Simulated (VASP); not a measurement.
Crystal: Al.

```
Al
1.0
     0.00000    2.01000    2.01000
     2.01000    0.00000    2.01000
     2.01000    2.01000    0.00000
Al
1
Direct
  0.00000 0.00000 0.00000
```

```yaml
Program: VASP 6.6.1
Task: relaxation of cell and atoms
Functional: r2SCAN
Potentials_or_basis: VASP PAW PBE potentials, release 64 (Al)
Cutoff: 550 eV
k_mesh: 18 × 18 × 18
Occupations: gaussian, width 0.1 eV
Spin: no spin polarisation
```

At the start: pressure -2.2 GPa; volume 16.24 Å³/atom.

Question: How do energy, volume and symmetry change on relaxing?

Answer: Over 4 steps the energy falls by 2.8 meV/atom and the volume is 15.85 Å³/atom (-2.4 %); space group Fm-3m (No. 225, to 0.1 Å) before and after.

Step by step:
| step | energy change (eV) | largest force (eV/Å) | pressure (GPa) | volume (Å³) |
| --- | --- | --- | --- | --- |
| 1 | 0.0000 | 0.0000 | -2.15 | 16.24 |
| 2 | -0.0026 | 0.0000 | 0.68 | 15.73 |
| 3 | -0.0028 | 0.0000 | 0.03 | 15.84 |
| 4 | -0.0028 | 0.0000 | -0.01 | 15.85 |

Final structure:
```
Al
1.0
     0.00000    1.99373    1.99373
     1.99373    0.00000    1.99373
     1.99373    1.99373    0.00000
Al
1
Cartesian
  0.0000 0.0000 0.0000
```

Caveat: the PAW data sets were made with another functional, which shifts forces and pressure a little.

Time and hardware: the r2SCAN cell relaxation behind this took 1.9 min of wall time on one MPI rank of Intel Xeon (Emerald Rapids). The command was `mpirun -np 1 vasp_std > vasp.out`. The host was shared with other jobs.
